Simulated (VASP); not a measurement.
# NbCd3 (Pm-3m) in VASP: single point with PBE

Aim: the single point of NbCd3 with PBE.

All numbers are computed with VASP 6.6.1; they aren't measurements. Logs are shortened: lines on timing, memory, paths and dates and some standing lists are left out, and cuts for length are marked.

**1. The cell of the first run**

The structure is cubic, space group Pm-3m (No. 221). The conventional cell has a = 4.211 Å, b = 4.211 Å, c = 4.211 Å, α = 90.00°, β = 90.00°, γ = 90.00°. Within 3.9 Å of Cd (site symmetry 4/mmm) lie 8 Cd at 2.98 Å and 4 Nb at 2.98 Å. Within 3.9 Å of Nb (site symmetry m-3m) lie 12 Cd at 2.98 Å.

**2. Single point, PBE**

Contents of INCAR:

```
SYSTEM = NbCd3
PREC = Accurate
ENCUT = 500
EDIFF = 1E-6
ISMEAR = -1
SIGMA = 0.0239
LREAL = .FALSE.
LASPH = .TRUE.
NELM = 120
ALGO = Normal
ISIF = 2
LWAVE = .FALSE.
LCHARG = .TRUE.
GGA = PE
LELF = .TRUE.
LVHAR = .TRUE.
NBANDS = 32
GGA_COMPAT = .FALSE.
```

Contents of KPOINTS:

```
regular mesh
0
G
  6 6 6
  0 0 0
```

Contents of POSCAR:

```
NbCd3
1.0
    4.2111790000      0.0000000000      0.0000000000
    0.0000000000      4.2111790000      0.0000000000
    0.0000000000      0.0000000000      4.2111790000
Cd Nb
3 1
Direct
    0.0000000000      0.5000000000      0.5000000000
    0.5000000000      0.0000000000      0.5000000000
    0.5000000000      0.5000000000      0.0000000000
    0.0000000000      0.0000000000      0.0000000000
```

Potentials or basis: VASP PAW PBE potentials, release 64 (Cd, Nb_sv).

Launch:

```
$ cat potpaw_PBE.64/Cd/POTCAR potpaw_PBE.64/Nb_sv/POTCAR > POTCAR
$ mpirun -np 1 vasp_std > vasp.out
```

OUTCAR:

```text
SYSTEM = NbCd3
   PREC = Accurate
   ENCUT = 500
   EDIFF = 1E-6
   ISMEAR = -1
   LREAL = .FALSE.
   LASPH = .TRUE.
   NELM = 120
   ISIF = 2
   GGA = PE

 ion  position               nearest neighbor table
   1  0.000  0.500  0.500-   2 2.98   3 2.98   4 2.98   3 2.98   4 2.98   2 2.98   4 2.98   4 2.98
                             2 2.98   3 2.98   3 2.98   2 2.98
   2  0.500  0.000  0.500-   1 2.98   3 2.98   4 2.98   3 2.98   4 2.98   1 2.98   3 2.98   3 2.98
                             1 2.98   4 2.98   4 2.98   1 2.98
   3  0.500  0.500  0.000-   1 2.98   2 2.98   4 2.98   1 2.98   2 2.98   2 2.98   4 2.98   2 2.98
                             1 2.98   4 2.98   1 2.98   4 2.98
   4  0.000  0.000  0.000-   1 2.98   2 2.98   3 2.98   1 2.98   2 2.98   1 2.98   3 2.98   1 2.98
                             2 2.98   3 2.98   2 2.98   3 2.98

  LATTYP: Found a simple cubic cell.
 ALAT       =     4.2111790000

  Lattice vectors:

 A1 = (   4.2111790000,   0.0000000000,   0.0000000000)
 A2 = (   0.0000000000,   4.2111790000,   0.0000000000)
 A3 = (   0.0000000000,   0.0000000000,   4.2111790000)

Analysis of symmetry for initial positions (statically):
=====================================================================
 Subroutine PRICEL returns:
 Original cell was already a primitive cell.

 Routine SETGRP: Setting up the symmetry group for a
 simple cubic supercell.

 Subroutine GETGRP returns: Found 48 space group operations
 (whereof 48 operations were pure point group operations)
 out of a pool of 48 trial point group operations.

The static configuration has the point symmetry O_h .

Analysis of symmetry for dynamics (positions and initial velocities):
=====================================================================
 Subroutine PRICEL returns:
 Original cell was already a primitive cell.

 Routine SETGRP: Setting up the symmetry group for a
 simple cubic supercell.

 Subroutine GETGRP returns: Found 48 space group operations
 (whereof 48 operations were pure point group operations)
 out of a pool of 48 trial point group operations.

The dynamic configuration has the point symmetry O_h .

 Subroutine INISYM returns: Found 48 space group operations
 (whereof 48 operations are pure point group operations),
 and found     1 'primitive' translations

----------------------------------------------------------------------------------------

                                     Primitive cell

  volume of cell :      74.6812

  direct lattice vectors                    reciprocal lattice vectors
     4.211179000  0.000000000  0.000000000     0.237463190  0.000000000  0.000000000
     0.000000000  4.211179000  0.000000000     0.000000000  0.237463190  0.000000000
     0.000000000  0.000000000  4.211179000     0.000000000  0.000000000  0.237463190

  length of vectors
     4.211179000  4.211179000  4.211179000     0.237463190  0.237463190  0.237463190

  position of ions in fractional coordinates (direct lattice)
     0.000000000  0.500000000  0.500000000
     0.500000000  0.000000000  0.500000000
     0.500000000  0.500000000  0.000000000
     0.000000000  0.000000000  0.000000000

  ion indices of the primitive-cell ions
   primitive index   ion index
                 1           1
                 2           2
                 3           3
                 4           4

----------------------------------------------------------------------------------------

 KPOINTS: regular mesh

Automatic generation of k-mesh.
 Grid dimensions read from file:
 generate k-points for:    6    6    6

 Generating k-lattice:

  Cartesian coordinates                     Fractional coordinates (reciprocal lattice)
     0.039577198  0.000000000  0.000000000     0.166666667  0.000000000  0.000000000
     0.000000000  0.039577198  0.000000000     0.000000000  0.166666667  0.000000000
     0.000000000  0.000000000  0.039577198     0.000000000  0.000000000  0.166666667

  Length of vectors
     0.039577198  0.039577198  0.039577198

  Shift w.r.t. Gamma in fractional coordinates (k-lattice)
     0.000000000  0.000000000  0.000000000

 Subroutine IBZKPT returns following result:
 ===========================================

 Found     20 irreducible k-points:

 Following reciprocal coordinates:
            Coordinates               Weight
  0.000000  0.000000  0.000000      1.000000
  0.166667  0.000000  0.000000      6.000000
  0.333333  0.000000  0.000000      6.000000
  0.500000  0.000000  0.000000      3.000000
  0.166667  0.166667  0.000000     12.000000
  0.333333  0.166667  0.000000     24.000000
[... 12 lines left out ...]
  0.500000  0.500000  0.333333      6.000000
  0.500000  0.500000  0.500000      1.000000
   k-points           NKPTS =     20   k-points in BZ     NKDIM =     20   number of bands    NBANDS=     32
   number of dos      NEDOS =    301   number of ions     NIONS =      4
   total plane-waves  NPLWV =  32768
   dimension x,y,z NGX =    32 NGY =   32 NGZ =   32
   dimension x,y,z NGXF=    64 NGYF=   64 NGZF=   64
   ions per type =               3   1
   NGX,Y,Z   is equivalent  to a cutoff of  12.63, 12.63, 12.63 a.u.
   NGXF,Y,Z  is equivalent  to a cutoff of  25.27, 25.27, 25.27 a.u.
 SYSTEM =  NbCd3
   PREC   = accura    normal or accurate (medium, high low for compatibility)
   ISTART =      0    job   : 0-new  1-cont  2-samecut
   ICHARG =      2    charge: 1-file 2-atom 10-const
   ISPIN  =      1    spin polarized calculation?
   LNONCOLLINEAR =      F non collinear calculations
   LSORBIT =      F    spin-orbit coupling
   LASPH  =      T    aspherical Exc in radial PAW
   ENCUT  =  500.0 eV  36.75 Ry    6.06 a.u.   7.68  7.68  7.68*2*pi/ulx,y,z
   NELM   =    120;   NELMIN=  2; NELMDL= -5     # of ELM steps
   EDIFF  = 0.1E-05   stopping-criterion for ELM
   LREAL  =      F    real-space projection
   EDIFFG = 0.1E-04   stopping-criterion for IOM
   NSW    =      0    number of steps for IOM
   IBRION =     -1    ionic relax: 0-MD 1-quasi-New 2-CG
   NFREE  =      0    steps in history (QN), initial steepest desc. (CG)
   ISIF   =      2    stress and relaxation
   ISYM   =      2    0-nonsym 1-usesym 2-fastsym
   POTIM  = 0.5000    time-step for ionic-motion
   TEBEG  =    0.0;   TEEND  =   0.0 temperature during run
   PSTRESS=    0.0 pullay stress
   NELECT =      49.0000    total number of electrons
   NUPDOWN=      -1.0000    fix difference up-down
   EMIN   =  10.00;   EMAX   =-10.00  energy-range for DOS
   EFERMI =   0.00;   METHOD = LEGACY
   ISMEAR =    -1;   SIGMA  =   0.02  broadening in eV -4-tet -1-fermi 0-gaus
   EFERMI_NEDOS =   21; number of points for ismear=-14 and -15
   IALGO  =     38    algorithm
   IMIX   =      4    mixing-type and parameters
     AMIX     =   0.40;   BMIX     =  1.00
     AMIX_MAG =   1.60;   BMIX_MAG =  1.00
  volume/ion in A,a.u.               =      18.67       125.99
  Fermi-wavevector in a.u.,A,eV,Ry     =   1.422557  2.688244 27.533699  2.023670
  Thomas-Fermi vector in A             =   2.543249
   LORBIT       =      0    0 simple, 1 ext, 2 COOP (PROOUT), +10 PAW based schemes
   GGA     = PE    functional components
   LHFCALC =     F    Hartree Fock is set to
   AEXX    =    0.0000 exact exchange contribution
   IVDW    =     0    specifies the selected vdW correction
   LEPSILON=     F    determine dielectric tensor
   LRPA    =     F    only Hartree local field effects (RPA)
 non-spin polarized calculation
  energy-cutoff  :      500.00
  volume of cell :       74.68
 maximum number of plane-waves:      1924
 NGX is ok and might be reduce to    32

 number of electron      49.0000041 magnetization

 Free energy of the ion-electron system (eV)
  ---------------------------------------------------
  ext. energy  EPLUGINS =         0.00000000
  ---------------------------------------------------
  free energy    TOTEN  =       -11.72722720 eV

  energy without entropy =      -11.72079190  energy(sigma->0) =      -11.72400955

 E-fermi :   5.3297     XC(G=0): -11.9687

 val. band max:        5.3249545879   @ k =   0.3333   0.3333   0.0000
 cond. band min:       5.3394467970   @ k =   0.1667   0.1667   0.1667
 fundamental gap:      0.0144922091
 Fermi energy:         5.3297402399

 k-point     1 :       0.0000    0.0000    0.0000
  band No.  band energies     occupation
      1     -49.5758      2.00000
      2     -25.6454      2.00000
      3     -25.6454      2.00000
      4     -25.6454      2.00000
      5      -4.4572      2.00000
      6      -4.2209      2.00000
[... 24 lines left out ...]
     31      11.2932      0.00000
     32      12.9609      0.00000

 k-point     2 :       0.1667    0.0000    0.0000
  band No.  band energies     occupation
      1     -49.5756      2.00000
      2     -25.6513      2.00000
      3     -25.6457      2.00000
      4     -25.6457      2.00000
      5      -4.3571      2.00000
      6      -4.1826      2.00000
[... 24 lines left out ...]
     31      12.5820      0.00000
     32      13.0287      0.00000

 k-point     3 :       0.3333    0.0000    0.0000
  band No.  band energies     occupation
      1     -49.5752      2.00000
      2     -25.6631      2.00000
      3     -25.6462      2.00000
      4     -25.6462      2.00000
      5      -4.1159      2.00000
      6      -4.0941      2.00000
[... 24 lines left out ...]
     31      11.9730      0.00000
     32      11.9730      0.00000

 k-point     4 :       0.5000    0.0000    0.0000
  band No.  band energies     occupation
      1     -49.5750      2.00000
      2     -25.6690      2.00000
      3     -25.6465      2.00000
      4     -25.6465      2.00000
      5      -4.0410      2.00000
      6      -3.9550      2.00000
[... 514 lines left out ...]
     31      10.6187      0.00000
     32      11.3475      0.00000

 k-point    19 :       0.5000    0.5000    0.3333
  band No.  band energies     occupation
      1     -49.5742      2.00000
      2     -25.6617      2.00000
      3     -25.6617      2.00000
      4     -25.6574      2.00000
      5      -4.0116      2.00000
      6      -4.0039      2.00000
[... 24 lines left out ...]
     31       9.9424      0.00000
     32       9.9733      0.00000

 k-point    20 :       0.5000    0.5000    0.5000
  band No.  band energies     occupation
      1     -49.5741      2.00000
      2     -25.6607      2.00000
      3     -25.6607      2.00000
      4     -25.6607      2.00000
      5      -4.0972      2.00000
      6      -4.0819      2.00000
[... 24 lines left out ...]
     31       9.6440      0.00000
     32       9.6440      0.00000

------------------------ aborting loop because EDIFF is reached ----------------------------------------

  FORCE on cell =-STRESS in cart. coord.  units (eV):
  Direction    XX          YY          ZZ          XY          YZ          ZX
  --------------------------------------------------------------------------------------
  -------------------------------------------------------------------------------------
  Total        3.7737780      3.7737780      3.7737780      0.0000000     -0.0000000      0.0000000
  in kB       80.9609919     80.9609919     80.9609919      0.0000000     -0.0000000      0.0000000
  external PRESSURE =      80.9609919 kB  Pullay stress =       0.0000000 kB

 VOLUME and BASIS-vectors are now :
 -----------------------------------------------------------------------------
  energy-cutoff  :      500.00
  volume of cell :       74.68
      direct lattice vectors                 reciprocal lattice vectors
     4.211179000  0.000000000  0.000000000     0.237463190  0.000000000  0.000000000
     0.000000000  4.211179000  0.000000000     0.000000000  0.237463190  0.000000000
     0.000000000  0.000000000  4.211179000     0.000000000  0.000000000  0.237463190

 POSITION                                       TOTAL-FORCE (eV/Angst)
 -----------------------------------------------------------------------------------
      0.00000      2.10559      2.10559         0.000000      0.000000      0.000000
      2.10559      0.00000      2.10559         0.000000      0.000000      0.000000
      2.10559      2.10559      0.00000         0.000000      0.000000      0.000000
      0.00000      0.00000      0.00000         0.000000      0.000000      0.000000
 -----------------------------------------------------------------------------------
    total drift:                                0.000000     -0.000000     -0.000000

  FREE ENERGIE OF THE ION-ELECTRON SYSTEM (eV)
  ---------------------------------------------------
  free  energy   TOTEN  =       -11.7272271989 eV

  energy  without entropy=      -11.7207918960  energy(sigma->0) =      -11.72400955
```

Run time: 33 s. Hardware: 1 thread of Intel Xeon 8481C, shared host; peak memory 0.19 GiB.

What came out:

```yaml
Free_energy: -11.7272 eV
Pressure: 8.1 GPa
Band_gap_on_the_k_mesh: zero (an odd number of electrons rules out a gap without spin polarisation)
```

Caveat: the cell stands under pressure.
